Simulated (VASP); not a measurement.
# TaF4 (P-6m2) in VASP: a series of runs, part 2 of 2

VASP 6.6.1. Earlier steps stand in the parts before.

### Step 3. Relaxation of cell and atoms, PBE

This run uses another cell than the first one, of 12.22 Å³/atom.

INCAR

```
SYSTEM = TaF4
PREC     = Accurate       ! precision mode
ENCUT    = 600            ! plane-wave cutoff, eV
EDIFF    = 1E-7           ! SCF threshold, eV
ISMEAR   = 0              ! smearing method
SIGMA    = 0.15           ! smearing width, eV
LREAL    = .False.        ! projectors in reciprocal space
LASPH    = .True.         ! aspherical terms in the spheres
NELM     = 120            ! most SCF steps
ALGO     = Normal         ! electronic algorithm
ISIF     = 3              ! what is computed and relaxed
LWAVE    = .False.        ! write WAVECAR
LCHARG   = .False.        ! write CHGCAR
GGA      = PE             ! functional
IBRION   = 2              ! ionic algorithm
NSW      = 36             ! ionic steps
EDIFFG   = -0.08          ! ionic threshold
GGA_COMPAT= .False.      
NELMIN   = 4
```

KPOINTS

```
Automatic mesh
0
Gamma
  3 3 3
  0 0 0
```

POSCAR

```
TaF4
1.0
    4.4276036600      0.0000000000      0.0000000000
   -2.2138018300      3.8344172500      0.0000000000
    0.0000000000      0.0000000000      3.5977392100
Ta F
1 4
Direct
    0.3333333300      0.6666666700      0.0000000000
    0.7550788300      0.2449211700      0.5000000000
    0.7550788300      0.5101576500      0.5000000000
    0.4898423500      0.2449211700      0.5000000000
    0.0000000000      0.0000000000      0.0000000000
```

Potentials or basis: VASP PAW PBE potentials, release 64 (Ta_pv, F).

Run with:

```sh
$ cat potpaw_PBE.64/Ta_pv/POTCAR potpaw_PBE.64/F/POTCAR > POTCAR
$ mpirun -np 1 vasp_std > vasp.out
```

OUTCAR:

```text
SYSTEM = TaF4
   PREC = Accurate
   ENCUT = 600
   EDIFF = 1E-7
   ISMEAR = 0
   LREAL = .False.
   LASPH = .True.
   NELM = 120
   ISIF = 3
   GGA = PE
   IBRION = 2
   NSW = 36
   EDIFFG = -0.08
   NELMIN = 4

 ion  position               nearest neighbor table
   1  0.333  0.667  0.000-   5 2.56   5 2.56   5 2.56
   2  0.755  0.245  0.500-   4 1.17   3 1.17
   3  0.755  0.510  0.500-   2 1.17   4 1.17
   4  0.490  0.245  0.500-   2 1.17   3 1.17
   5  0.000  0.000  0.000-   1 2.56   1 2.56   1 2.56

  LATTYP: Found a hexagonal cell.
 ALAT       =     4.4276036600
 C/A-ratio  =     0.8125702945

  Lattice vectors:

 A1 = (   4.4276036600,   0.0000000000,   0.0000000000)
 A2 = (  -2.2138018300,   3.8344172500,   0.0000000000)
 A3 = (   0.0000000000,   0.0000000000,   3.5977392100)

Analysis of symmetry for initial positions (statically):
=====================================================================
 Subroutine PRICEL returns:
 Original cell was already a primitive cell.

 Routine SETGRP: Setting up the symmetry group for a
 hexagonal supercell.

 Subroutine GETGRP returns: Found 12 space group operations
 (whereof 12 operations were pure point group operations)
 out of a pool of 24 trial point group operations.

The static configuration has the point symmetry D_3h.

Analysis of symmetry for dynamics (positions and initial velocities):
=====================================================================
 Subroutine PRICEL returns:
 Original cell was already a primitive cell.

 Routine SETGRP: Setting up the symmetry group for a
 hexagonal supercell.

 Subroutine GETGRP returns: Found 12 space group operations
 (whereof 12 operations were pure point group operations)
 out of a pool of 24 trial point group operations.

The dynamic configuration has the point symmetry D_3h.

 Subroutine INISYM returns: Found 12 space group operations
 (whereof 12 operations are pure point group operations),
 and found     1 'primitive' translations

----------------------------------------------------------------------------------------

                                     Primitive cell

  volume of cell :      61.0798

  direct lattice vectors                    reciprocal lattice vectors
     4.427603660  0.000000000  0.000000000     0.225855808  0.130397911  0.000000000
    -2.213801830  3.834417250  0.000000000     0.000000000  0.260795822  0.000000000
     0.000000000  0.000000000  3.597739210     0.000000000  0.000000000  0.277952331

  length of vectors
     4.427603660  4.427603662  3.597739210     0.260795822  0.260795822  0.277952331

  position of ions in fractional coordinates (direct lattice)
     0.333333330  0.666666670  0.000000000
     0.755078830  0.244921170  0.500000000
     0.755078830  0.510157650  0.500000000
     0.489842350  0.244921170  0.500000000
     0.000000000  0.000000000  0.000000000

  ion indices of the primitive-cell ions
   primitive index   ion index
                 1           1
                 2           2
                 3           3
                 4           4
                 5           5

----------------------------------------------------------------------------------------

 KPOINTS: Automatic mesh

Automatic generation of k-mesh.
 Grid dimensions read from file:
 generate k-points for:    3    3    3

 Generating k-lattice:

  Cartesian coordinates                     Fractional coordinates (reciprocal lattice)
     0.075285269  0.043465970  0.000000000     0.333333333  0.000000000  0.000000000
     0.000000000  0.086931941  0.000000000     0.000000000  0.333333333  0.000000000
     0.000000000  0.000000000  0.092650777     0.000000000  0.000000000  0.333333333

  Length of vectors
     0.086931941  0.086931941  0.092650777

  Shift w.r.t. Gamma in fractional coordinates (k-lattice)
     0.000000000  0.000000000  0.000000000

 Subroutine IBZKPT returns following result:
 ===========================================

 Found      6 irreducible k-points:

 Following reciprocal coordinates:
            Coordinates               Weight
  0.000000  0.000000  0.000000      1.000000
  0.333333  0.000000  0.000000      6.000000
  0.333333  0.333333  0.000000      2.000000
  0.000000  0.000000  0.333333      2.000000
  0.333333  0.000000  0.333333     12.000000
  0.333333  0.333333  0.333333      4.000000
   k-points           NKPTS =      6   k-points in BZ     NKDIM =      6   number of bands    NBANDS=     23
   number of dos      NEDOS =    301   number of ions     NIONS =      5
   total plane-waves  NPLWV =  38880
   dimension x,y,z NGX =    36 NGY =   36 NGZ =   30
   dimension x,y,z NGXF=    72 NGYF=   72 NGZF=   60
   ions per type =               1   4
   NGX,Y,Z   is equivalent  to a cutoff of  13.52, 13.52, 13.86 a.u.
   NGXF,Y,Z  is equivalent  to a cutoff of  27.03, 27.03, 27.73 a.u.
 SYSTEM =  TaF4
   PREC   = accura    normal or accurate (medium, high low for compatibility)
   ISTART =      0    job   : 0-new  1-cont  2-samecut
   ICHARG =      2    charge: 1-file 2-atom 10-const
   ISPIN  =      1    spin polarized calculation?
   LNONCOLLINEAR =      F non collinear calculations
   LSORBIT =      F    spin-orbit coupling
   LASPH  =      T    aspherical Exc in radial PAW
   ENCUT  =  600.0 eV  44.10 Ry    6.64 a.u.   8.84  8.84  7.19*2*pi/ulx,y,z
   NELM   =    120;   NELMIN=  4; NELMDL= -5     # of ELM steps
   EDIFF  = 0.1E-06   stopping-criterion for ELM
   LREAL  =      F    real-space projection
   EDIFFG = -.8E-01   stopping-criterion for IOM
   NSW    =     36    number of steps for IOM
   IBRION =      2    ionic relax: 0-MD 1-quasi-New 2-CG
   NFREE  =      1    steps in history (QN), initial steepest desc. (CG)
   ISIF   =      3    stress and relaxation
   ISYM   =      2    0-nonsym 1-usesym 2-fastsym
   POTIM  = 0.5000    time-step for ionic-motion
   TEBEG  =    0.0;   TEEND  =   0.0 temperature during run
   PSTRESS=    0.0 pullay stress
   NELECT =      39.0000    total number of electrons
   NUPDOWN=      -1.0000    fix difference up-down
   EMIN   =  10.00;   EMAX   =-10.00  energy-range for DOS
   EFERMI =   0.00;   METHOD = LEGACY
   ISMEAR =     0;   SIGMA  =   0.15  broadening in eV -4-tet -1-fermi 0-gaus
   EFERMI_NEDOS =   21; number of points for ismear=-14 and -15
   IALGO  =     38    algorithm
   IMIX   =      4    mixing-type and parameters
     AMIX     =   0.40;   BMIX     =  1.00
     AMIX_MAG =   1.60;   BMIX_MAG =  1.00
  volume/ion in A,a.u.               =      12.22        82.44
  Fermi-wavevector in a.u.,A,eV,Ry     =   1.409712  2.663970 27.038699  1.987288
  Thomas-Fermi vector in A             =   2.531740
   LORBIT       =      0    0 simple, 1 ext, 2 COOP (PROOUT), +10 PAW based schemes
   GGA     = PE    functional components
   LHFCALC =     F    Hartree Fock is set to
   AEXX    =    0.0000 exact exchange contribution
   IVDW    =     0    specifies the selected vdW correction
   LEPSILON=     F    determine dielectric tensor
   LRPA    =     F    only Hartree local field effects (RPA)
 conjugate gradient relaxation of ions
 non-spin polarized calculation
 Gauss-broadening in eV      SIGMA  =   0.15
  energy-cutoff  :      600.00
  volume of cell :       61.08
 maximum number of plane-waves:      2054
 NGX is ok and might be reduce to    36
   NGX = 17   NGY = 17   NGZ = 15

--------------------------------------- Ionic step        1  -------------------------------------------

 number of electron      38.9999997 magnetization

 Free energy of the ion-electron system (eV)
  ---------------------------------------------------
  ext. energy  EPLUGINS =         0.00000000
  ---------------------------------------------------
  free energy    TOTEN  =        10.66999381 eV

  energy without entropy =       10.74205971  energy(sigma->0) =       10.70602676

------------------------ aborting loop because EDIFF is reached ----------------------------------------

  FORCE on cell =-STRESS in cart. coord.  units (eV):
  Direction    XX          YY          ZZ          XY          YZ          ZX
  --------------------------------------------------------------------------------------
  -------------------------------------------------------------------------------------
  Total       70.3911353     70.3911354     -0.4839673      0.0000000      0.0000000      0.0000000
  in kB     1846.4211456   1846.4211481    -12.6948866      0.0000000      0.0000000      0.0000000
  external PRESSURE =    1226.7158024 kB  Pullay stress =       0.0000000 kB
[... 590 lines left out ...]
     22       4.1274      0.00000
     23       5.4953      0.00000

[... ionic steps 4 to 24 ...]

--------------------------------------- Ionic step       25  -------------------------------------------

 number of electron      39.0000023 magnetization

------------------------ aborting loop because EDIFF is reached ----------------------------------------
[... 73 lines left out ...]
--------------------------------------- Ionic step       27  -------------------------------------------

 number of electron      39.0000025 magnetization

 Free energy of the ion-electron system (eV)
  ---------------------------------------------------
  ext. energy  EPLUGINS =         0.00000000
  ---------------------------------------------------
  free energy    TOTEN  =       -28.25672770 eV

  energy without entropy =      -28.19056172  energy(sigma->0) =      -28.22364471

 E-fermi :   1.6326     XC(G=0):  -9.0904

 val. band max:        1.6179797775   @ k =   0.3333   0.0000   0.0000
 cond. band min:       1.6938702949   @ k =   0.3333   0.0000   0.3333
 fundamental gap:      0.0758905174
 Fermi energy:         1.6325658113
[... 186 lines left out ...]
  FREE ENERGIE OF THE ION-ELECTRON SYSTEM (eV)
  ---------------------------------------------------
  free  energy   TOTEN  =       -28.2567277033 eV

  energy  without entropy=      -28.1905617198  energy(sigma->0) =      -28.22364471

 reached required accuracy - stopping structural energy minimisation
```

Wall time 6 min (1 thread of Intel Xeon 8481C, shared host); peak memory 0.21 GiB.

Results:

* Free energy: -28.2567 eV
* Relaxed volume: 14.65 Å³/atom
* Relaxed cell: a = 5.075 Å, b = 5.075 Å, c = 3.283 Å, α = 90.00°, β = 90.00°, γ = 120.00°
* Space group after relaxing (to 0.1 Å): P-6m2 (No. 187)
* Pressure after relaxing: -0.2 GPa
* Largest force after relaxing: 0.074 eV/Å
* Band gap on the k mesh: zero (an odd number of electrons rules out a gap without spin polarisation)

Forces in eV/Å, atoms in the order of the input:
```
Ta   0.000  0.000  0.000
F    0.064 -0.037  0.000
F    0.000  0.074  0.000
F   -0.064 -0.037  0.000
F    0.000  0.000  0.000
```

Final structure:
```
Ta F
1.0
     5.07494    0.00000    0.00000
    -2.53747    4.39503    0.00000
     0.00000    0.00000    3.28298
Ta F
1 4
Direct
  0.33333 0.66667 0.00000
  0.18544 0.81456 0.50000
  0.18544 0.37087 0.50000
  0.62913 0.81456 0.50000
  0.00000 0.00000 0.00000
```

Caveat: the k points lie up to 0.64 Å⁻¹ apart in the final cell, too coarse for converged energies and pressures of a metal; the standard files for N, O and F lose accuracy on very short bonds; the volume moved by over 15 % at a fixed basis, so the end points are rough; spin-orbit coupling is left out, which moves the levels of the heavy elements; an odd number of electrons without spin polarisation forces a metal; a magnetic or distorted state may lie lower; the relaxation stopped at a loose force limit of 0.08 eV/Å, so its end isn't a converged minimum.

The gap in the log of VASP goes by the Fermi energy; the results here count the filled bands.